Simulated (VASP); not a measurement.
Here is a VASP 6.6.1 calculation.

INCAR

```
SYSTEM = B2As3
ALGO = Normal ; EDIFF = 1E-7
EDIFFG = -0.01 ; ENCUT = 600
GGA = PE ; IBRION = 2
ISIF = 3 ; ISMEAR = 0
LASPH = .True. ; LCHARG = .False.
LREAL = .False. ; LWAVE = .False.
NELM = 80 ; NSW = 100
PREC = Accurate ; SIGMA = 0.1
```

File KPOINTS:

```
k-points
0
Gamma
  12 12 6
  0 0 0
```

File POSCAR:

```
B2As3
1.0
    3.3256635175      0.0000000000      0.0000000000
   -1.6628317588      2.8801090906      0.0000000000
    0.0000000000      0.0000000000      7.9057143352
B As
2 3
Direct
    0.3333333333      0.6666666667      0.2031525379
    0.6666666667      0.3333333333      0.7968474621
    0.0000000000      0.0000000000      0.0000000000
    0.3333333333      0.6666666667      0.6870850798
    0.6666666667      0.3333333333      0.3129149202
```

Potentials or basis: VASP PAW PBE potentials, release 64 (B, As).

Command:

```console
$ cat potpaw_PBE.64/B/POTCAR potpaw_PBE.64/As/POTCAR > POTCAR
$ mpirun -np 1 vasp_std > vasp.out
```

Question: Predict the relaxed cell.

Answer: a = 3.308 Å, b = 3.308 Å, c = 8.025 Å, α = 90.00°, β = 90.00°, γ = 120.00°.

Question: What does it give for the relaxed volume?

Answer: 15.21 Å³/atom.

Question: Predict the space group after relaxing (to 0.1 Å).

Answer: P-3m1 (No. 164).

Stress tensor (GPa, compression positive):
```
 0.09  0.00  0.00
 0.00  0.09  0.00
 0.00  0.00 -0.02
```

Caveat: this functional lacks dispersion, which binds layers or chains, so the pressure and a relaxed spacing across them are unreliable; an odd number of electrons without spin polarisation forces a metal; a magnetic or distorted state may lie lower.

The PBE cell relaxation behind this (5 atoms in its input) took 7.9 min on one MPI rank of Intel Xeon Platinum 8488C (Sapphire Rapids). The host was shared with other jobs, which can slow a run.
